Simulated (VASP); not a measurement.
# HfO2 in VASP: notebook, part 2 of 2

VASP 6.6.1. Earlier steps stand in the parts before.

### Step 4. Single point, PBE+D3(BJ) (layers slid over each other)

INCAR

```
ALGO = Normal
DIPOL = 0.5 0.5 0.370
EDIFF = 1E-6
ENCUT = 520
GGA = PE
GGA_COMPAT = F
IDIPOL = 3
ISIF = 2
ISMEAR = 0
IVDW = 12
LASPH = T
LCHARG = T
LDIPOL = T
LELF = T
LREAL = F
LVACPOTAV = T
LVHAR = T
LWAVE = F
NBANDS = 31
NELM = 120
NELMDL = -8
PREC = Accurate
SIGMA = 0.05
```

KPOINTS

```
k-points
0
Gamma
  9 9 1
```

POSCAR

```
HfO2
1.0
    3.1091090363      0.0000000000      0.0000000000
   -1.5545545182      2.6925674086      0.0000000000
    0.0000000000      0.0000000000     22.1636677760
Hf O
2 4
Direct
    0.0000000000      0.0000000000      0.2556398608
    0.6666666667     -0.6666666667      0.4835729781
    0.3333333333      0.6666666667      0.3082447344
    0.3333333333      0.6666666667      0.2030349871
    1.0000000000      0.0000000000      0.5361778518
    1.0000000000      0.0000000000      0.4309681044
```

Potentials or basis: VASP PAW PBE potentials, release 64 (Hf_pv, O).

The run is started by

```bash
$ cat potpaw_PBE.64/Hf_pv/POTCAR potpaw_PBE.64/O/POTCAR > POTCAR
$ mpirun -np 1 vasp_std > vasp.out
```

OUTCAR:

```text
EDIFF = 1E-6
   ENCUT = 520
   GGA = PE
   ISIF = 2
   ISMEAR = 0
   IVDW = 12
   LASPH = T
   LREAL = F
   NELM = 120
   NELMDL = -8
   PREC = Accurate
 IVDW          = 12

 ion  position               nearest neighbor table
   1  0.000  0.000  0.256-   3 2.14   3 2.14   3 2.14   4 2.14   4 2.14   4 2.14
   2  0.667  0.333  0.484-   5 2.14   6 2.14   5 2.14   6 2.14   5 2.14   6 2.14
   3  0.333  0.667  0.308-   1 2.14   1 2.14   1 2.14
   4  0.333  0.667  0.203-   1 2.14   1 2.14   1 2.14
   5  0.000  0.000  0.536-   2 2.14   2 2.14   2 2.14
   6  0.000  0.000  0.431-   2 2.14   2 2.14   2 2.14

  LATTYP: Found a hexagonal cell.
 ALAT       =     3.1091090363
 C/A-ratio  =     7.1286235115

  Lattice vectors:

 A1 = (   3.1091090363,   0.0000000000,   0.0000000000)
 A2 = (  -1.5545545182,   2.6925674086,   0.0000000000)
 A3 = (   0.0000000000,   0.0000000000,  22.1636677760)

Analysis of symmetry for initial positions (statically):
=====================================================================
 Subroutine PRICEL returns:
 Original cell was already a primitive cell.

 Routine SETGRP: Setting up the symmetry group for a
 hexagonal supercell.

 Subroutine GETGRP returns: Found  6 space group operations
 (whereof  6 operations were pure point group operations)
 out of a pool of 24 trial point group operations.

The static configuration has the point symmetry C_3v.

Analysis of symmetry for dynamics (positions and initial velocities):
=====================================================================
 Subroutine PRICEL returns:
 Original cell was already a primitive cell.

 Routine SETGRP: Setting up the symmetry group for a
 hexagonal supercell.

 Subroutine GETGRP returns: Found  6 space group operations
 (whereof  6 operations were pure point group operations)
 out of a pool of 24 trial point group operations.

The dynamic configuration has the point symmetry C_3v.

 Subroutine INISYM returns: Found  6 space group operations
 (whereof  6 operations are pure point group operations),
 and found     1 'primitive' translations
[... 116 lines left out ...]
   LHFCALC =     F    Hartree Fock is set to
   AEXX    =    0.0000 exact exchange contribution
   IVDW    =    12    specifies the selected vdW correction
   LEPSILON=     F    determine dielectric tensor
   LRPA    =     F    only Hartree local field effects (RPA)
 non-spin polarized calculation
 Gauss-broadening in eV      SIGMA  =   0.05
  energy-cutoff  :      520.00
  volume of cell :      185.54
 maximum number of plane-waves:      5020
 NGX is ok and might be reduce to    24
   NGX = 11   NGY = 11   NGZ = 83

 number of electron      43.9999986 magnetization

 dipolmoment           0.000000      0.000000     -0.003187 electrons x Angstroem

 Free energy of the ion-electron system (eV)
  ---------------------------------------------------
  ext. energy  EPLUGINS =         0.00000000
  ---------------------------------------------------
  free energy    TOTEN  =       -56.27520196 eV

  energy without entropy =      -56.27520196  energy(sigma->0) =      -56.27520196

 E-fermi :  -3.4798     XC(G=0):  -4.9796

 val. band max:       -3.7043826473   @ k =   0.1111   0.1111   0.0000
 cond. band min:      -1.8392544075   @ k =   0.2222   0.2222   0.0000
 fundamental gap:      1.8651282398
 Fermi energy:        -3.4798257091

 k-point     1 :       0.0000    0.0000    0.0000
  band No.  band energies     occupation
      1     -33.8133      2.00000
      2     -33.7422      2.00000
      3     -33.4382      2.00000
      4     -33.4382      2.00000
      5     -33.3679      2.00000
      6     -33.3679      2.00000
[... 397 lines left out ...]
     30       4.8431      0.00000
     31       5.0219      0.00000

------------------------ aborting loop because EDIFF is reached ----------------------------------------

 Edisp (eV)   -0.87765

 E8    (eV) :    -0.3913

  FORCE on cell =-STRESS in cart. coord.  units (eV):
  Direction    XX          YY          ZZ          XY          YZ          ZX
  --------------------------------------------------------------------------------------
  -------------------------------------------------------------------------------------
  Total      -1.08181    -1.08181    -1.18681     0.00000     0.00000     0.00000
  in kB      -9.34149    -9.34149   -10.24816     0.00000     0.00000     0.00000
  external pressure =       -9.64 kB  Pullay stress =        0.00 kB

 VOLUME and BASIS-vectors are now :
 -----------------------------------------------------------------------------
  energy-cutoff  :      520.00
  volume of cell :      185.54
      direct lattice vectors                 reciprocal lattice vectors
     3.109109036  0.000000000  0.000000000     0.321635552  0.185696372  0.000000000
    -1.554554518  2.692567409  0.000000000     0.000000000  0.371392745  0.000000000
     0.000000000  0.000000000 22.163667776     0.000000000  0.000000000  0.045118886

 POSITION                                       TOTAL-FORCE (eV/Angst)
 -----------------------------------------------------------------------------------
      0.00000      0.00000      5.66592        -0.000000      0.000000      0.070802
      1.55455      0.89752     10.71775        -0.000000      0.000000     -0.060320
     -0.00000      1.79504      6.83183         0.000000     -0.000000     -0.187785
     -0.00000      1.79504      4.50000        -0.000000      0.000000      0.169544
      0.00000      0.00000     11.88367         0.000000      0.000000     -0.167026
      0.00000      0.00000      9.55183        -0.000000      0.000000      0.174785
 -----------------------------------------------------------------------------------
    total drift:                                0.000000     -0.000000      0.000323

  FREE ENERGIE OF THE ION-ELECTRON SYSTEM (eV)
  ---------------------------------------------------
  free  energy   TOTEN  =       -57.1528495293 eV

  energy  without entropy=      -57.1528495293  energy(sigma->0) =      -57.15284953

 vacuum level on the upper side and lower side of the slab         4.291         4.360
```

stdout:

```text
POSCAR found type information on POSCAR HfO
 POSCAR found :  2 types and       6 ions
 scaLAPACK will be used
 LDA part: xc-table for (Slater+PW92), standard interpolation
 POSCAR, INCAR and KPOINTS ok, starting setup
 FFT: planning ... GRIDC
 FFT: planning ... GRID_SOFT
 FFT: planning ... GRID
 WAVECAR not read
 entering main loop
 -----------------------------------------------------------------------------
|                                                                             |
|           W    W    AA    RRRRR   N    N  II  N    N   GGGG   !!!           |
|           W    W   A  A   R    R  NN   N  II  NN   N  G    G  !!!           |
|           W    W  A    A  R    R  N N  N  II  N N  N  G       !!!           |
|           W WW W  AAAAAA  RRRRR   N  N N  II  N  N N  G  GGG   !            |
|           WW  WW  A    A  R   R   N   NN  II  N   NN  G    G                |
|           W    W  A    A  R    R  N    N  II  N    N   GGGG   !!!           |
|                                                                             |
|     Did not find any points to average over, which means that no vacuum     |
|     field-free region was found. Please increase the size of  your cell     |
|     in the dimension of the dipole correction to obtain accurate            |
|     workfunction values.                                                    |
|                                                                             |
 -----------------------------------------------------------------------------
```

Run time: 2.8 min. Hardware: 1 thread of Intel Xeon 8481C, shared host; peak memory 0.32 GiB.

What came out:

```
Free energy                : -57.1528 eV
Largest force              : 0.188 eV/Å
Band gap on the k mesh     : 1.87 eV (least direct gap 2.03 eV)
Dispersion energy per atom : -0.146 eV
```

Forces on the atoms (eV/Å):
```
Hf   0.000  0.000  0.071
Hf   0.000  0.000 -0.060
O    0.000  0.000 -0.188
O    0.000  0.000  0.170
O    0.000  0.000 -0.167
O    0.000  0.000  0.175
```

Caveat: the cell differs from its parent crystal (layers slid over each other); spin-orbit coupling is left out, which moves the levels of the heavy elements.

### Step 5. Single point, PBE+D3(BJ) (layers slid over each other)

INCAR

```
SYSTEM = HfO2
PREC = Accurate ; ENCUT = 520
EDIFF = 1E-6 ; ISMEAR = 0
SIGMA = 0.05 ; LREAL = .FALSE.
LASPH = .TRUE. ; NELM = 120
ALGO = Normal ; ISIF = 2
LWAVE = .FALSE. ; LCHARG = .FALSE.
LDIPOL = .TRUE. ; IDIPOL = 3
DIPOL = 0.5 0.5 0.376 ; GGA = PE
IVDW = 12 ; NBANDS = 31
GGA_COMPAT = .FALSE. ; NELMDL = -8
```

KPOINTS

```
regular mesh
0
G
  9 9 1
  0 0 0
```

POSCAR

```
HfO2
1.0
    3.1091090363      0.0000000000      0.0000000000
   -1.5545545182      2.6925674086      0.0000000000
    0.0000000000      0.0000000000     22.1636677760
Hf O
2 4
Direct
    0.0000000000      0.0000000000      0.2556398608
    0.6666666667     -0.6666666667      0.4962062662
    0.3333333333      0.6666666667      0.3082447344
    0.3333333333      0.6666666667      0.2030349871
    1.0000000000      0.0000000000      0.5488111399
    1.0000000000      0.0000000000      0.4436013925
```

Potentials or basis: VASP PAW PBE potentials, release 64 (Hf_pv, O).

The run is started by

```bash
$ cat potpaw_PBE.64/Hf_pv/POTCAR potpaw_PBE.64/O/POTCAR > POTCAR
$ mpirun -np 1 vasp_std > vasp.out
```

OUTCAR:

```text
SYSTEM = HfO2
   PREC = Accurate
   ENCUT = 520
   EDIFF = 1E-6
   ISMEAR = 0
   LREAL = .FALSE.
   LASPH = .TRUE.
   NELM = 120
   ISIF = 2
   GGA = PE
   IVDW = 12
   NELMDL = -8
 IVDW          = 12

 ion  position               nearest neighbor table
   1  0.000  0.000  0.256-   3 2.14   3 2.14   3 2.14   4 2.14   4 2.14   4 2.14
   2  0.667  0.333  0.496-   6 2.14   5 2.14   6 2.14   5 2.14   6 2.14   5 2.14
   3  0.333  0.667  0.308-   1 2.14   1 2.14   1 2.14
   4  0.333  0.667  0.203-   1 2.14   1 2.14   1 2.14
   5  0.000  0.000  0.549-   2 2.14   2 2.14   2 2.14
[... 610 lines left out ...]
  -------------------------------------------------------------------------------------
  Total      -1.11830    -1.11830    -1.27039     0.00000     0.00000    -0.00000
  in kB      -9.65664    -9.65664   -10.96989     0.00000     0.00000    -0.00000
  external pressure =      -10.09 kB  Pullay stress =        0.00 kB

 VOLUME and BASIS-vectors are now :
 -----------------------------------------------------------------------------
  energy-cutoff  :      520.00
  volume of cell :      185.54
      direct lattice vectors                 reciprocal lattice vectors
     3.109109036  0.000000000  0.000000000     0.321635552  0.185696372  0.000000000
    -1.554554518  2.692567409  0.000000000     0.000000000  0.371392745  0.000000000
     0.000000000  0.000000000 22.163667776     0.000000000  0.000000000  0.045118886

 POSITION                                       TOTAL-FORCE (eV/Angst)
 -----------------------------------------------------------------------------------
      0.00000      0.00000      5.66592         0.000000      0.000000      0.068329
      1.55455      0.89752     10.99775         0.000000      0.000000     -0.062828
     -0.00000      1.79504      6.83183        -0.000000     -0.000000     -0.149471
     -0.00000      1.79504      4.50000         0.000000      0.000000      0.163994
      0.00000      0.00000     12.16367         0.000000      0.000000     -0.162858
      0.00000      0.00000      9.83183        -0.000000      0.000000      0.142834
 -----------------------------------------------------------------------------------
    total drift:                                0.000000     -0.000000      0.001295

  FREE ENERGIE OF THE ION-ELECTRON SYSTEM (eV)
  ---------------------------------------------------
  free  energy   TOTEN  =       -57.1329837007 eV

  energy  without entropy=      -57.1329837007  energy(sigma->0) =      -57.13298370

 vacuum level on the upper side and lower side of the slab         4.184         4.216
```

OSZICAR:

```text
N       E                     dE             d eps       ncg     rms          rms(c)
DAV:   1     0.309339401440E+03    0.30934E+03   -0.23122E+04   840   0.123E+03
DAV:   2    -0.390417974557E+02   -0.34838E+03   -0.34028E+03   975   0.321E+02
DAV:   3    -0.667273793572E+02   -0.27686E+02   -0.27467E+02   920   0.863E+01
[... 19 lines left out ...]
DAV:  23    -0.562863481672E+02   -0.25311E-04   -0.12335E-06   676   0.349E-03    0.670E-03
DAV:  24    -0.562863643289E+02   -0.16162E-04   -0.90636E-07   696   0.258E-03    0.201E-03
DAV:  25    -0.562863665877E+02   -0.22588E-05   -0.11445E-07   648   0.139E-03    0.508E-04
DAV:  26    -0.562863682914E+02   -0.17037E-05   -0.91107E-08   634   0.986E-04    0.436E-04
DAV:  27    -0.562863688105E+02   -0.51910E-06   -0.32325E-08   610   0.535E-04
   1 F= -.57132984E+02 E0= -.57132984E+02  d E =-.843122E-18
```

Wall time 81 s (1 thread of Intel Xeon 8481C, shared host); peak memory 0.32 GiB.

Results:

```yaml
Free_energy: -57.1330 eV
Largest_force: 0.164 eV/Å
Band_gap_on_the_k_mesh: 1.94 eV (least direct gap 2.07 eV)
Dispersion_energy_per_atom: -0.141 eV
```

Forces on the atoms (eV/Å):
```
Hf   0.000  0.000  0.068
Hf   0.000  0.000 -0.063
O    0.000  0.000 -0.149
O    0.000  0.000  0.164
O    0.000  0.000 -0.163
O    0.000  0.000  0.143
```

Caveat: the cell differs from its parent crystal (layers slid over each other); spin-orbit coupling is left out, which moves the levels of the heavy elements.

### Step 6. Summary

```csv
cell,gap on the mesh (eV),largest force (eV/Å)
"as given, atomic positions A",2.01,0.16
"as given, atomic positions B",1.76,0.27
"as given, atomic positions C",1.87,0.19
"as given, atomic positions D",1.94,0.16
```

Alike in all rows: task single point; level PBE+D3(BJ); potentials or basis VASP PAW PBE potentials, release 64 (Hf_pv, O); no spin polarisation; k mesh 9 × 9 × 1; cutoff (eV) 520; smearing gaussian 0.05 eV.

Caveats: spin-orbit coupling is left out, which moves the levels of the heavy elements.

Absolute energies hang on the potentials; compare differences alone.
